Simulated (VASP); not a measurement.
# PbO2 (P4_2/mnm) in VASP: a series of runs, part 2 of 2

VASP 6.6.1.

## Step 4: Relaxation of cell and atoms, PBE

Contents of INCAR:

```
PREC     = Accurate       # precision mode
ENCUT    = 600            # plane-wave cutoff, eV
EDIFF    = 1E-7           # SCF threshold, eV
ISMEAR   = 0              # smearing method
SIGMA    = 0.1            # smearing width, eV
LREAL    = F              # projectors in reciprocal space
LASPH    = T              # aspherical terms in the spheres
NELM     = 120            # most SCF steps
ALGO     = Normal         # electronic algorithm
ISIF     = 3              # what is computed and relaxed
LWAVE    = F              # write WAVECAR
LCHARG   = F              # write CHGCAR
GGA      = PE             # functional
IBRION   = 2              # ionic algorithm
NSW      = 60             # ionic steps
EDIFFG   = -0.04          # ionic threshold
GGA_COMPAT= F            
NELMIN   = 4
```

Contents of KPOINTS:

```
Automatic mesh
0
Gamma
  4 4 6
```

Contents of POSCAR:

```
PbO2
1.0
    4.9949598300      0.0000000000      0.0000000000
    0.0000000000      4.9949598300      0.0000000000
    0.0000000000      0.0000000000      3.4090008700
Pb O
2 4
Direct
    0.0000000000      0.0000000000      0.0000000000
    0.5000000000      0.5000000000      0.5000000000
    0.3074289600      0.3074289600      0.0000000000
    0.1925710400      0.8074289600      0.5000000000
    0.8074289600      0.1925710400      0.5000000000
    0.6925710400      0.6925710400      0.0000000000
```

Potentials or basis: VASP PAW PBE potentials, release 64 (Pb_d, O).

Launch:

```sh
$ cat potpaw_PBE.64/Pb_d/POTCAR potpaw_PBE.64/O/POTCAR > POTCAR
$ mpirun -np 1 vasp_std > vasp.out
```

OUTCAR:

```text
PREC = Accurate
   ENCUT = 600
   EDIFF = 1E-7
   ISMEAR = 0
   LREAL = F
   LASPH = T
   NELM = 120
   ISIF = 3
   GGA = PE
   IBRION = 2
   NSW = 60
   EDIFFG = -0.04
   NELMIN = 4

 ion  position               nearest neighbor table
   1  0.000  0.000  0.000-   3 2.17   6 2.17   5 2.18   4 2.18   4 2.18   5 2.18   2 3.92   2 3.92
                             2 3.92   2 3.92   2 3.92   2 3.92   2 3.92   2 3.92
   2  0.500  0.500  0.500-   4 2.17   5 2.17   3 2.18   6 2.18   3 2.18   6 2.18   1 3.92   1 3.92
                             1 3.92   1 3.92   1 3.92   1 3.92   1 3.92   1 3.92
   3  0.307  0.307  0.000-   1 2.17   2 2.18   2 2.18
   4  0.193  0.807  0.500-   2 2.17   1 2.18   1 2.18
   5  0.807  0.193  0.500-   2 2.17   1 2.18   1 2.18
   6  0.693  0.693  0.000-   1 2.17   2 2.18   2 2.18

  LATTYP: Found a simple tetragonal cell.
 ALAT       =     4.9949598300
 C/A-ratio  =     0.6824881453

  Lattice vectors:

 A1 = (   4.9949598300,   0.0000000000,   0.0000000000)
 A2 = (   0.0000000000,   4.9949598300,   0.0000000000)
 A3 = (   0.0000000000,   0.0000000000,   3.4090008700)

Analysis of symmetry for initial positions (statically):
=====================================================================
[... 172 lines left out ...]

--------------------------------------- Ionic step        1  -------------------------------------------

 number of electron      52.0000009 magnetization

 Free energy of the ion-electron system (eV)
  ---------------------------------------------------
  ext. energy  EPLUGINS =         0.00000000
  ---------------------------------------------------
  free energy    TOTEN  =       -31.81037149 eV

  energy without entropy =      -31.80932865  energy(sigma->0) =      -31.80985007

------------------------ aborting loop because EDIFF is reached ----------------------------------------

  FORCE on cell =-STRESS in cart. coord.  units (eV):
  Direction    XX          YY          ZZ          XY          YZ          ZX
  --------------------------------------------------------------------------------------
  -------------------------------------------------------------------------------------
  Total        2.8395704      2.8395704      3.5672713      0.0000000      0.0000000      0.0000000
  in kB       53.4899403     53.4899403     67.1978869      0.0000000      0.0000000      0.0000000
  external PRESSURE =      58.0592558 kB  Pullay stress =       0.0000000 kB
[... 147 lines left out ...]
--------------------------------------- Ionic step        5  -------------------------------------------

 number of electron      51.9999985 magnetization

 Free energy of the ion-electron system (eV)
  ---------------------------------------------------
  ext. energy  EPLUGINS =         0.00000000
  ---------------------------------------------------
  free energy    TOTEN  =       -31.87408812 eV

  energy without entropy =      -31.87294926  energy(sigma->0) =      -31.87351869

 E-fermi :   3.7998     XC(G=0): -10.3902

 val. band max:        3.6948996892   @ k =   0.0000   0.0000   0.1667
 cond. band min:       3.8552779336   @ k =   0.0000   0.0000   0.0000
 fundamental gap:      0.1603782443
 Fermi energy:         3.7998490130

 k-point     1 :       0.0000    0.0000    0.0000
  band No.  band energies     occupation
      1     -14.2231      2.00000
      2     -14.1858      2.00000
      3     -12.6228      2.00000
      4     -12.6228      2.00000
      5     -11.7516      2.00000
      6     -11.5952      2.00000
[... 838 lines left out ...]
  FREE ENERGIE OF THE ION-ELECTRON SYSTEM (eV)
  ---------------------------------------------------
  free  energy   TOTEN  =       -31.8740881229 eV

  energy  without entropy=      -31.8729492562  energy(sigma->0) =      -31.87351869

 reached required accuracy - stopping structural energy minimisation
```

OSZICAR:

```text
N       E                     dE             d eps       ncg     rms          rms(c)
DAV:   1     0.731317233364E+03    0.73132E+03   -0.28603E+04  1488   0.226E+03
[... 54 lines left out ...]
DAV:   1    -0.318755619035E+02   -0.27449E-02   -0.33986E-01  1512   0.466E+00    0.277E-01
DAV:   2    -0.318748596590E+02    0.70224E-03   -0.14286E-02  1884   0.106E+00    0.145E-01
DAV:   3    -0.318741169303E+02    0.74273E-03   -0.14870E-03  2182   0.578E-01    0.419E-02
DAV:   4    -0.318740920668E+02    0.24864E-04   -0.30290E-04  2266   0.154E-01    0.137E-02
DAV:   5    -0.318740885915E+02    0.34753E-05   -0.16159E-05  2147   0.509E-02    0.538E-03
DAV:   6    -0.318740880177E+02    0.57380E-06   -0.18822E-06  2291   0.135E-02    0.181E-03
DAV:   7    -0.318740881326E+02   -0.11497E-06   -0.29414E-07  1391   0.737E-03    0.753E-04
DAV:   8    -0.318740881229E+02    0.97180E-08   -0.10893E-07   926   0.317E-03
   5 F= -.31874088E+02 E0= -.31873519E+02  d E =-.127111E-02
```

Wall time 6.5 min (1 thread of Intel Xeon 8259CL, shared host); peak memory 0.25 GiB.

What came out:

```yaml
Free_energy: -31.8741 eV
Relaxed_volume: 14.77 Å³/atom
Relaxed_cell: a = 5.064 Å, b = 5.064 Å, c = 3.457 Å, α = 90.00°, β = 90.00°, γ = 90.00°
Space_group_after_relaxing_to_0.1_Å: P4_2/mnm (No. 136)
Energy_gained_by_relaxing: 10.6 meV/atom
Ionic_steps: 5
Pressure_after_relaxing: 0.1 GPa
Largest_force_after_relaxing: 0.027 eV/Å
Band_gap_on_the_k_mesh: 0.16 eV (least direct gap 0.51 eV)
```

Forces on the atoms (eV/Å):
```
Pb   0.000  0.000  0.000
Pb   0.000  0.000  0.000
O    0.019  0.019  0.000
O   -0.019  0.019  0.000
O    0.019 -0.019  0.000
O   -0.019 -0.019  0.000
```

Stress tensor (GPa, compression positive):
```
 0.28  0.00  0.00
 0.00  0.28  0.00
 0.00  0.00 -0.20
```

Step by step:
| step | energy change (eV) | largest force (eV/Å) | pressure (GPa) | volume (Å³) |
| --- | --- | --- | --- | --- |
| 1 | 0.0000 | 0.0517 | 5.81 | 85.05 |
| 2 | -0.0262 | 0.1409 | -3.69 | 91.53 |
| 3 | -0.0625 | 0.0670 | 0.04 | 88.62 |
| 4 | -0.0624 | 0.0649 | 0.15 | 88.54 |
| 5 | -0.0637 | 0.0267 | 0.12 | 88.65 |

Final structure:
```
CELL_PARAMETERS angstrom
5.06414 0.00000 0.00000
0.00000 5.06414 0.00000
0.00000 0.00000 3.45674
ATOMIC_POSITIONS crystal
Pb 0.00000 0.00000 0.00000
Pb 0.50000 0.50000 0.50000
O 0.30763 0.30763 0.00000
O 0.19237 0.80763 0.50000
O 0.80763 0.19237 0.50000
O 0.69237 0.69237 0.00000
```

Caveat: spin-orbit coupling is left out, which moves the levels of the heavy elements.

## Step 5: The runs side by side

| task | cell | gap on the mesh (eV) | pressure (GPa) | largest force (eV/Å) |
| --- | --- | --- | --- | --- |
| single point | a = 4.995, b = 4.995, c = 3.409 Å, 6 atoms, atomic positions A | 0.17 | 5.8 | 0.05 |
| single point | a = 5.066, b = 5.066, c = 3.449 Å, 6 atoms, atomic positions B | 0.16 | 0.4 | 0.02 |
| relaxation of cell and atoms | relaxed from a = 4.995, b = 4.995, c = 3.409 Å, 6 atoms, atomic positions A | 0.16 | 0.1 | 0.03 |

Alike in all rows: level PBE; potentials or basis VASP PAW PBE potentials, release 64 (Pb_d, O); no spin polarisation; k mesh 4 × 4 × 6; cutoff (eV) 600; smearing gaussian 0.1 eV.

Caveats: spin-orbit coupling is left out, which moves the levels of the heavy elements; the cell stands under pressure (at least some runs).

Total energies depend on the potentials used, so only differences within one code and one set of settings carry meaning.
